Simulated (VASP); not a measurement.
NaHF2:

```
Na H F
1.0
     1.73700    1.00286    4.58333
    -1.73700    1.00286    4.58333
     0.00000   -2.00571    4.58333
Na H F
1 1 2
Direct
  0.00000 0.00000 0.00000
  0.50000 0.50000 0.50000
  0.41760 0.41760 0.41760
  0.58240 0.58240 0.58240
```

* Program: VASP 6.6.1
* Task: relaxation of cell and atoms
* Functional: r2SCAN
* Potentials or basis: VASP PAW PBE potentials, release 64 (Na_pv, H, F)
* Cutoff: 600 eV
* k mesh: 8 × 8 × 8
* Occupations: fermi-dirac, width 0.02 eV
* Spin: no spin polarisation

At the start: pressure -1.2 GPa; volume 11.98 Å³/atom.

How do energy, volume and symmetry change on relaxing?

Over 13 steps the energy falls by 3.8 meV/atom and the volume is 11.45 Å³/atom (-4.4 %); space group R-3m (No. 166, to 0.1 Å) before and after.

Step by step:
```
step  energy change (eV)  largest force (eV/Å)  pressure (GPa)  volume (Å³)
   1              0.0000                0.2426           -1.19        47.90
   2             -0.0072                0.1356           -1.49        47.29
   3             -0.0074                0.1772           -1.51        47.22
   4             -0.0126                0.0994           -0.72        46.44
   5             -0.0139                0.0589           -0.28        46.05
   6             -0.0135                0.0225            0.61        45.28
   7             -0.0142                0.0327            0.00        45.80
   8             -0.0144                0.0210            0.01        45.80
   9             -0.0147                0.0156            0.03        45.79
  10             -0.0147                0.0906            0.07        45.77
  11             -0.0148                0.0614            0.06        45.78
  12             -0.0149                0.0449            0.01        45.78
  13             -0.0150                0.0021           -0.12        45.79
```

Final structure:
```
CELL_PARAMETERS angstrom
1.69922 0.98105 4.57772
-1.69922 0.98105 4.57772
0.00000 -1.96209 4.57772
ATOMIC_POSITIONS crystal
Na 0.00000 0.00000 0.00000
H 0.50000 0.50000 0.50000
F 0.41718 0.41718 0.41718
F 0.58282 0.58282 0.58282
```

Caveat: the PAW data sets were made with another functional, which shifts forces and pressure a little.

The r2SCAN cell relaxation behind this (4 atoms in its input) needed 51 min (wall time) on one MPI rank of AMD EPYC 7R13 (Zen 3). Launch command: `mpirun -np 1 vasp_std > vasp.out`. The host was shared with other jobs.
